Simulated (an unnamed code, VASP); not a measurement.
**Two plane-wave programs on TiC**

The input INCAR:

```
  PREC = Accurate
  ENCUT = 520
  EDIFF = 1E-6
  ISMEAR = 0
  SIGMA = 0.1
  LREAL = False
  LASPH = True
  NELM = 60
  ALGO = Normal
  ISIF = 2
  LWAVE = False
  LCHARG = False
  GGA = PS
  NBANDS = 24
```

The input KPOINTS:

```
regular mesh
0
Gamma
  18 18 12
```

File POSCAR:

```
TiC
1.0
    2.0608191975      2.0608191975      0.0000000000
   -2.0608191975      2.0608191975      0.0000000000
    0.0000000000      0.0000000000      4.1216383949
Ti C
2 2
Direct
    0.0000000000      0.0000000000      0.0000000000
    0.5000000000      0.5000000000      0.5000000000
    0.5000000000      0.5000000000      0.0000000000
    0.0000000000      0.0000000000      0.5000000000
```

Input for the unnamed code:

```yaml
crystal:
  lattice:
    - [2.0608191975, 2.0608191975, 0.0]
    - [-2.0608191975, 2.0608191975, 0.0]
    - [0.0, 0.0, 4.1216383949]
  atoms:
    - { symbol: Ti, position: [0.0, 0.0, 0.0] }
    - { symbol: Ti, position: [0.5, 0.5, 0.5] }
    - { symbol: C, position: [0.5, 0.5, 0.0] }
    - { symbol: C, position: [0.0, 0.0, 0.5] }
basis:
  ecutwfc: 420
kpoints:
  mp_grid: { grid: [18, 18, 12] }
hamiltonian:
  xc: pbesol
scf:
  occupations: { method: gaussian, width: 0.1 }
output:
  forces: true
  stress: true
  eigenvalues: true
```

Change from the starting cell: equal strain along all axes, cell held, atoms relaxed: -4.0 %.

Alike in both runs: task single point; functional PBEsol; k mesh 18 × 18 × 12; occupations gaussian, width 0.1 eV; no spin polarisation.

|  | VASP | unnamed code |
| --- | --- | --- |
| version | VASP 6.6.1 | unnamed code |
| potentials or method | VASP PAW PBE potentials, release 64 (Ti_sv, C) | scalar-relativistic, plane waves, PAW |
| plane-wave cutoff (eV) | 520 | 420 |
| valence electrons in the cell | 32 | 32 |

The unnamed code gave:

| Item | Value |
| --- | --- |
| gap on the k mesh at the Fermi level (eV) | none |
| pressure (GPa) | 41.7 |

Task: What did VASP give for the same quantities?

Result: gap on the k mesh at the Fermi level (eV): none; pressure (GPa): 41.8.

VASP's potentials were made for PBE, not for PBEsol. A gap of «none» marks a metal or a gap that the smearing closes. Both programs put the cell under a high pressure, so it lies far from rest at this level. With one functional, cell and mesh, what is left measures potentials, basis and numerics.

Run times:

- unnamed code: 13 s of wall time on 1 thread of an Intel Xeon Platinum 8259CL (Skylake/Cascade Lake), started by `dft run input.yaml --threads 1 --pin off --max-ram 2560MiB --backend cpu --events-out ev --progress --plain --runs-dir out`.

Each run was timed once on a shared host, so it is rough. A time includes anything else that the run computed. The unnamed code was a development build. These times show the scale of the cost.
